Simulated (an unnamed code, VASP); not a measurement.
**Two plane-wave programs on Tc12H**

```
Tc H
1.0
     5.48000    0.00000    0.00000
    -4.11000    7.11873    0.00000
     0.00000    0.00000    4.39496
Tc H
12 1
Direct
  0.99863 0.99931 0.00725
  0.16590 0.22157 0.49530
  0.00323 0.33193 0.01231
  0.17291 0.55760 0.48853
  0.00270 0.67080 0.00966
  0.16598 0.88930 0.49423
  0.50005 0.99998 0.00579
  0.66342 0.21846 0.49046
  0.49316 0.33168 0.01166
  0.66290 0.55736 0.48782
  0.50021 0.66770 0.00485
  0.66753 0.89000 0.49282
  0.83306 0.44477 0.75005
```

Alike in both runs: functional PBE; k mesh 4 × 3 × 4; occupations gaussian, width 0.1 eV; no spin polarisation.

The unnamed code relaxed the structure, and its values are those at the end. VASP's run is a single point on that final structure, the one shown.

|  | VASP | unnamed code |
| --- | --- | --- |
| version | VASP 6.6.1 | unnamed code |
| potentials or method | VASP PAW PBE potentials, release 64 (Tc_pv, H) | scalar-relativistic, plane waves, PAW |
| plane-wave cutoff (eV) | 520 | 600 |
| valence electrons in the cell | 157 | 181 |

```csv
,VASP,unnamed code,unnamed code less VASP
rms of the force components (eV/Å),0.012,0.008,-0.0039
```

VASP's potentials hold 157 valence electrons a cell and the unnamed code's 181, so a difference there can come from the potentials and not from the codes.

Run times:

|  | unnamed code | VASP |
| --- | --- | --- |
| wall time | 56 s | not given |
| run on | 4 threads | 1 core |
| processor | Intel Xeon Platinum 8488C (Sapphire Rapids) | Intel Xeon 8259CL |
| launch command | `dft run input.yaml --threads 4 --pin off --max-ram 10240MiB --backend cpu --events-out ev --progress --plain --runs-dir out` | `mpirun -np 1 vasp_std > vasp.out` |

Each time is that of a single run on a shared host, so it is rough. The unnamed code's time covers its whole relaxation, of 7 steps. The unnamed code was a development build.
